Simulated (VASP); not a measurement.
# RhCl4 (P4/mmm) in VASP: single point with PBE

Aim: the single point of RhCl4 with PBE.

Program: VASP 6.6.1. These are calculated values, not measurements. Logs are shortened: lines on timing, memory, paths and dates and some standing lists are left out, and cuts for length are marked.

## 1. The cell of the first run

The structure is tetragonal, space group P4/mmm (No. 123). The conventional cell has a = 7.098 Å, b = 7.098 Å, c = 3.027 Å, α = 90.00°, β = 90.00°, γ = 90.00°. Rh (site symmetry 4/mmm) has 8 Cl at 2.54 Å and 2 Rh at 3.03 Å within 3.4 Å. Within 3.4 Å of Cl (site symmetry m2m) lie 2 Rh at 2.54 Å and 5 Cl at 2.89 to 3.03 Å.

The cell was generated, and may not be a known phase.

## 2. Single point, PBE, collinear spin, ferromagnetic start

Contents of INCAR:

```
ALGO = Normal
EDIFF = 1E-6
ENCUT = 500
GGA = PE
GGA_COMPAT = False
ISIF = 2
ISMEAR = 0
ISPIN = 2
LASPH = True
LCHARG = False
LMAXMIX = 4
LORBIT = 11
LREAL = False
LWAVE = False
MAGMOM = 1 0 0 0 0
NBANDS = 34
NELM = 200
PREC = Accurate
SIGMA = 0.15
```

Contents of KPOINTS:

```
k-points
0
Gamma
  2 2 3
```

Contents of POSCAR:

```
RhCl4
1.0
    7.0982181695      0.0000000000      0.0000000000
    0.0000000000      7.0982181695      0.0000000000
    0.0000000000      0.0000000000      3.0267054527
Rh Cl
1 4
Direct
    0.5000000000      0.5000000000      0.0000000000
    0.2121896975      0.5000000000      0.5000000000
    0.7878103025      0.5000000000      0.5000000000
    0.5000000000      0.2121896975      0.5000000000
    0.5000000000      0.7878103025      0.5000000000
```

Potentials or basis: VASP PAW PBE potentials, release 64 (Rh_pv, Cl).

The run is started by

```bash
cat potpaw_PBE.64/Rh_pv/POTCAR potpaw_PBE.64/Cl/POTCAR > POTCAR
mpirun -np 1 vasp_std > vasp.out
```

OUTCAR:

```text
EDIFF = 1E-6
   ENCUT = 500
   GGA = PE
   ISIF = 2
   ISMEAR = 0
   ISPIN = 2
   LASPH = True
   LORBIT = 11
   LREAL = False
   NELM = 200
   PREC = Accurate

 ion  position               nearest neighbor table
   1  0.500  0.500  0.000-   2 2.54   3 2.54   4 2.54   5 2.54   2 2.54   3 2.54   4 2.54   5 2.54

   2  0.212  0.500  0.500-   1 2.54   1 2.54
   3  0.788  0.500  0.500-   1 2.54   1 2.54
   4  0.500  0.212  0.500-   1 2.54   1 2.54
   5  0.500  0.788  0.500-   1 2.54   1 2.54

  LATTYP: Found a simple tetragonal cell.
 ALAT       =     7.0982181695
 C/A-ratio  =     0.4264035537

  Lattice vectors:

 A1 = (   7.0982181695,   0.0000000000,   0.0000000000)
 A2 = (   0.0000000000,   7.0982181695,   0.0000000000)
 A3 = (   0.0000000000,   0.0000000000,   3.0267054527)

Analysis of symmetry for initial positions (statically):
=====================================================================
 Subroutine PRICEL returns:
 Original cell was already a primitive cell.

 Routine SETGRP: Setting up the symmetry group for a
 simple tetragonal supercell.

 Subroutine GETGRP returns: Found 16 space group operations
 (whereof 16 operations were pure point group operations)
 out of a pool of 16 trial point group operations.

The static configuration has the point symmetry D_4h.

Analysis of symmetry for dynamics (positions and initial velocities):
=====================================================================
 Subroutine PRICEL returns:
 Original cell was already a primitive cell.

 Routine SETGRP: Setting up the symmetry group for a
 simple tetragonal supercell.

 Subroutine GETGRP returns: Found 16 space group operations
 (whereof 16 operations were pure point group operations)
 out of a pool of 16 trial point group operations.

The dynamic configuration has the point symmetry D_4h.

Analysis of structural, dynamic, and magnetic symmetry:
=====================================================================
 Subroutine PRICEL returns:
 Original cell was already a primitive cell.

 Routine SETGRP: Setting up the symmetry group for a
 simple tetragonal supercell.

 Subroutine GETGRP returns: Found 16 space group operations
 (whereof 16 operations were pure point group operations)
 out of a pool of 16 trial point group operations.

The overall configuration has the point symmetry D_4h.

 Subroutine INISYM returns: Found 16 space group operations
 (whereof 16 operations are pure point group operations),
 and found     1 'primitive' translations

----------------------------------------------------------------------------------------

                                     Primitive cell

  volume of cell :     152.4996

  direct lattice vectors                    reciprocal lattice vectors
     7.098218169  0.000000000  0.000000000     0.140880426  0.000000000  0.000000000
     0.000000000  7.098218169  0.000000000     0.000000000  0.140880426  0.000000000
     0.000000000  0.000000000  3.026705453     0.000000000  0.000000000  0.330392242

  length of vectors
     7.098218169  7.098218169  3.026705453     0.140880426  0.140880426  0.330392242

  position of ions in fractional coordinates (direct lattice)
     0.500000000  0.500000000  0.000000000
     0.212189698  0.500000000  0.500000000
     0.787810302  0.500000000  0.500000000
     0.500000000  0.212189698  0.500000000
     0.500000000  0.787810302  0.500000000

  ion indices of the primitive-cell ions
   primitive index   ion index
                 1           1
                 2           2
                 3           3
                 4           4
                 5           5

----------------------------------------------------------------------------------------

 KPOINTS: k-points

Automatic generation of k-mesh.
 Grid dimensions read from file:
 generate k-points for:    2    2    3

 Generating k-lattice:

  Cartesian coordinates                     Fractional coordinates (reciprocal lattice)
     0.070440213  0.000000000  0.000000000     0.500000000  0.000000000  0.000000000
     0.000000000  0.070440213  0.000000000     0.000000000  0.500000000  0.000000000
     0.000000000  0.000000000  0.110130747     0.000000000  0.000000000  0.333333333

  Length of vectors
     0.070440213  0.070440213  0.110130747

  Shift w.r.t. Gamma in fractional coordinates (k-lattice)
     0.000000000  0.000000000  0.000000000

 Subroutine IBZKPT returns following result:
 ===========================================

 Found      6 irreducible k-points:

 Following reciprocal coordinates:
            Coordinates               Weight
  0.000000  0.000000  0.000000      1.000000
  0.500000  0.000000  0.000000      2.000000
  0.500000  0.500000  0.000000      1.000000
  0.000000  0.000000  0.333333      2.000000
  0.500000  0.000000  0.333333      4.000000
  0.500000  0.500000  0.333333      2.000000
   k-points           NKPTS =      6   k-points in BZ     NKDIM =      6   number of bands    NBANDS=     34
   number of dos      NEDOS =    301   number of ions     NIONS =      5
   total plane-waves  NPLWV =  69984
   dimension x,y,z NGX =    54 NGY =   54 NGZ =   24
   dimension x,y,z NGXF=   108 NGYF=  108 NGZF=   48
   ions per type =               1   4
   NGX,Y,Z   is equivalent  to a cutoff of  12.65, 12.65, 13.18 a.u.
   NGXF,Y,Z  is equivalent  to a cutoff of  25.29, 25.29, 26.36 a.u.
 SYSTEM =  unknown system
   PREC   = accura    normal or accurate (medium, high low for compatibility)
   ISTART =      0    job   : 0-new  1-cont  2-samecut
   ICHARG =      2    charge: 1-file 2-atom 10-const
   ISPIN  =      2    spin polarized calculation?
   LNONCOLLINEAR =      F non collinear calculations
   LSORBIT =      F    spin-orbit coupling
   LASPH  =      T    aspherical Exc in radial PAW
   ENCUT  =  500.0 eV  36.75 Ry    6.06 a.u.  12.94 12.94  5.52*2*pi/ulx,y,z
   NELM   =    200;   NELMIN=  2; NELMDL= -5     # of ELM steps
   EDIFF  = 0.1E-05   stopping-criterion for ELM
   LREAL  =      F    real-space projection
   EDIFFG = 0.1E-04   stopping-criterion for IOM
   NSW    =      0    number of steps for IOM
   IBRION =     -1    ionic relax: 0-MD 1-quasi-New 2-CG
   NFREE  =      0    steps in history (QN), initial steepest desc. (CG)
   ISIF   =      2    stress and relaxation
   ISYM   =      2    0-nonsym 1-usesym 2-fastsym
   POTIM  = 0.5000    time-step for ionic-motion
   TEBEG  =    0.0;   TEEND  =   0.0 temperature during run
   PSTRESS=    0.0 pullay stress
   NELECT =      43.0000    total number of electrons
   NUPDOWN=      -1.0000    fix difference up-down
   EMIN   =  10.00;   EMAX   =-10.00  energy-range for DOS
   EFERMI =   0.00;   METHOD = LEGACY
   ISMEAR =     0;   SIGMA  =   0.15  broadening in eV -4-tet -1-fermi 0-gaus
   EFERMI_NEDOS =   21; number of points for ismear=-14 and -15
   IALGO  =     38    algorithm
   IMIX   =      4    mixing-type and parameters
     AMIX     =   0.40;   BMIX     =  1.00
     AMIX_MAG =   1.60;   BMIX_MAG =  1.00
  volume/ion in A,a.u.               =      30.50       205.82
  Fermi-wavevector in a.u.,A,eV,Ry     =   1.073515  2.028649 15.679817  1.152434
  Thomas-Fermi vector in A             =   2.209316
   LORBIT       =     11    0 simple, 1 ext, 2 COOP (PROOUT), +10 PAW based schemes
   GGA     = PE    functional components
   LHFCALC =     F    Hartree Fock is set to
   AEXX    =    0.0000 exact exchange contribution
   IVDW    =     0    specifies the selected vdW correction
   LEPSILON=     F    determine dielectric tensor
   LRPA    =     F    only Hartree local field effects (RPA)
 spin polarized calculation
 Gauss-broadening in eV      SIGMA  =   0.15
  energy-cutoff  :      500.00
  volume of cell :      152.50
 maximum number of plane-waves:      3892
 NGX is ok and might be reduce to    54
   NGX = 25   NGY = 25   NGZ = 11

 number of electron      42.9999985 magnetization       0.9630729

 Free energy of the ion-electron system (eV)
  ---------------------------------------------------
  ext. energy  EPLUGINS =         0.00000000
  ---------------------------------------------------
  free energy    TOTEN  =       -14.44165104 eV

  energy without entropy =      -14.42522719  energy(sigma->0) =      -14.43343912

 E-fermi :   0.1519     XC(G=0):  -7.3157

 val. band max:       -0.0652797638   @ k =   0.0000   0.0000   0.3333
 cond. band min:       0.2395760391   @ k =   0.5000   0.0000   0.3333
 fundamental gap:      0.3048558029
 Fermi energy:         0.1519090716

 spin component 1

 k-point     1 :       0.0000    0.0000    0.0000
  band No.  band energies     occupation
      1     -47.0674      1.00000
      2     -47.0674      1.00000
      3     -47.0365      1.00000
      4     -15.8449      1.00000
      5     -14.7615      1.00000
      6     -14.7615      1.00000
[... 205 lines left out ...]
     32       9.8634      0.00000
     33      11.3902      0.00000
 Fermi energy:         0.1519090716

 spin component 2

 k-point     1 :       0.0000    0.0000    0.0000
  band No.  band energies     occupation
      1     -46.4437      1.00000
      2     -46.4437      1.00000
      3     -46.3991      1.00000
      4     -15.7942      1.00000
      5     -14.7153      1.00000
      6     -14.7153      1.00000
[... 205 lines left out ...]
     32       9.8941      0.00000
     33      11.4259      0.00000
 [bands above 33 left out]

------------------------ aborting loop because EDIFF is reached ----------------------------------------

  FORCE on cell =-STRESS in cart. coord.  units (eV):
  Direction    XX          YY          ZZ          XY          YZ          ZX
  --------------------------------------------------------------------------------------
  -------------------------------------------------------------------------------------
  Total        0.4794427      0.4794427      0.0317175      0.0000000      0.0000000      0.0000000
  in kB        5.0370756      5.0370756      0.3332275      0.0000000      0.0000000      0.0000000
  external PRESSURE =       3.4691262 kB  Pullay stress =       0.0000000 kB

 VOLUME and BASIS-vectors are now :
 -----------------------------------------------------------------------------
  energy-cutoff  :      500.00
  volume of cell :      152.50
      direct lattice vectors                 reciprocal lattice vectors
     7.098218169  0.000000000  0.000000000     0.140880426  0.000000000  0.000000000
     0.000000000  7.098218169  0.000000000     0.000000000  0.140880426  0.000000000
     0.000000000  0.000000000  3.026705453     0.000000000  0.000000000  0.330392242

 POSITION                                       TOTAL-FORCE (eV/Angst)
 -----------------------------------------------------------------------------------
      3.54911      3.54911      0.00000         0.000000      0.000000      0.000000
      1.50617      3.54911      1.51335         0.052841      0.000000      0.000000
      5.59205      3.54911      1.51335        -0.052841     -0.000000      0.000000
      3.54911      1.50617      1.51335         0.000000      0.052841     -0.000000
      3.54911      5.59205      1.51335         0.000000     -0.052841      0.000000
 -----------------------------------------------------------------------------------
    total drift:                                0.000000      0.000000      0.000000

  FREE ENERGIE OF THE ION-ELECTRON SYSTEM (eV)
  ---------------------------------------------------
  free  energy   TOTEN  =       -14.4416510399 eV

  energy  without entropy=      -14.4252271929  energy(sigma->0) =      -14.43343912

 total charge

# of ion       s       p       d       tot
------------------------------------------
    1        0.248   6.199   6.948  13.395
    2        1.624   3.390   0.000   5.015
    3        1.624   3.390   0.000   5.015
    4        1.624   3.390   0.000   5.015
    5        1.624   3.390   0.000   5.015
--------------------------------------------------
tot          6.746  19.761   6.948  33.455

 magnetization (x)

# of ion       s       p       d       tot
------------------------------------------
    1        0.002   0.004   0.739   0.746
    2        0.005   0.026   0.000   0.032
    3        0.005   0.026   0.000   0.032
    4        0.005   0.026   0.000   0.032
    5        0.005   0.026   0.000   0.032
--------------------------------------------------
tot          0.023   0.110   0.739   0.872
```

Wall time 54 s (1 thread of Intel Xeon 8481C, shared host); peak memory 0.31 GiB.

Results:

```yaml
Free_energy: -14.4417 eV
Pressure: 0.3 GPa
Largest_force: 0.053 eV/Å
Band_gap_on_the_k_mesh: zero (filled and empty bands overlap)
Net_moment: 0.96 μB per cell
Site_moments: Rh +0.75; Cl +0.03 μB
Valence_electrons_inside_the_program's_atomic_spheres: Rh 13.39; Cl 5.01
```

Forces on the atoms (eV/Å):
```
Rh   0.000  0.000  0.000
Cl   0.053  0.000  0.000
Cl  -0.053  0.000  0.000
Cl   0.000  0.053  0.000
Cl   0.000 -0.053  0.000
```

Levels at points of the mesh, in eV from the Fermi level:
Spin up:
| k point | band 19 | band 20 | band 21 | band 22 | band 23 | band 24 | band 25 | band 26 |
| --- | --- | --- | --- | --- | --- | --- | --- | --- |
| (0.00, 0.00, 0.00) | -1.01 | -0.79 | -0.66 | -0.29 | 0.58 | 0.58 | 5.24 | 6.11 |
| (0.50, 0.00, 0.00) | -1.23 | -0.92 | -0.55 | 0.26 | 0.38 | 0.58 | 6.24 | 6.38 |
| (0.50, 0.50, 0.00) | -1.20 | -1.20 | -0.46 | 0.38 | 0.38 | 0.87 | 6.38 | 6.98 |
Spin down:
| k point | band 17 | band 18 | band 19 | band 20 | band 21 | band 22 | band 23 | band 24 | band 25 | band 26 |
| --- | --- | --- | --- | --- | --- | --- | --- | --- | --- | --- |
| (0.00, 0.00, 0.00) | -1.63 | -1.33 | -0.77 | -0.77 | -0.63 | 0.22 | 0.87 | 0.87 | 5.31 | 6.21 |
| (0.50, 0.00, 0.00) | -1.37 | -1.26 | -1.11 | -0.77 | -0.52 | 0.68 | 0.69 | 0.87 | 6.38 | 6.39 |
| (0.50, 0.50, 0.00) | -1.90 | -1.27 | -1.17 | -0.95 | -0.43 | 0.69 | 0.69 | 1.23 | 6.39 | 7.14 |

Caveat: the k points lie up to 0.69 Å⁻¹ apart, too coarse for converged energies and pressures of a metal; this functional lacks dispersion, which binds layers or chains, so the pressure and a relaxed spacing across them are unreliable.

The gap in the log of VASP goes by the Fermi energy; the results here count the filled bands.